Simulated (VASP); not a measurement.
A run of VASP 6.6.1 is set up as follows.

The input INCAR:

```
SYSTEM = Co
PREC = Accurate ; ENCUT = 520
EDIFF = 1E-6 ; ISMEAR = 0
SIGMA = 0.1 ; LREAL = .FALSE.
LASPH = .TRUE. ; NELM = 150
ALGO = Normal ; ISIF = 2
LWAVE = .FALSE. ; LCHARG = .FALSE.
ISPIN = 2 ; MAGMOM = 3 3 3 3 3
LORBIT = 11 ; LMAXMIX = 4
LDIPOL = .TRUE. ; IDIPOL = 3
DIPOL = 0.5 0.5 0.500 ; GGA = PE
IBRION = 2 ; NSW = 60
EDIFFG = -0.04 ; KPAR = 4
```

Contents of KPOINTS:

```
regular mesh
0
G
  12 12 1
  0 0 0
```

Contents of POSCAR:

```
Co
1.0
    2.5190008700      0.0000000000      0.0000000000
   -1.2595004300      2.1815187500      0.0000000000
    0.0000000000      0.0000000000     26.1820001500
Co
5
Selective dynamics
Direct
    0.3333333300      0.6666666700      0.3437476109  F F F
    0.6666666700      0.3333333300      0.4218738104  F F F
    0.3333333300      0.6666666700      0.5000000000  T T T
    0.6666666700      0.3333333300      0.5781261896  T T T
    0.3333333300      0.6666666700      0.6562523891  T T T
```

Potentials or basis: VASP PAW PBE potentials, release 64 (Co).

Command:

```bash
$ cat potpaw_PBE.64/Co/POTCAR > POTCAR
$ mpirun -np 4 vasp_std > vasp.out
```

(1) What does it give for the energy gained by relaxing?

(2) What does it give for the net moment?

(3) What does it give for the site moments?

Answers

(1) 8.6 meV/atom.

(2) 8.56 μB per cell.

(3) Co +1.79, +1.72, +1.67, +1.70, +1.77 μB.

Timing: the PBE relaxation behind this (5 atoms in its input) took 35 min of wall time on 4 MPI ranks of Intel Xeon Platinum 8175M (Skylake/Cascade Lake). The host was shared with other jobs.
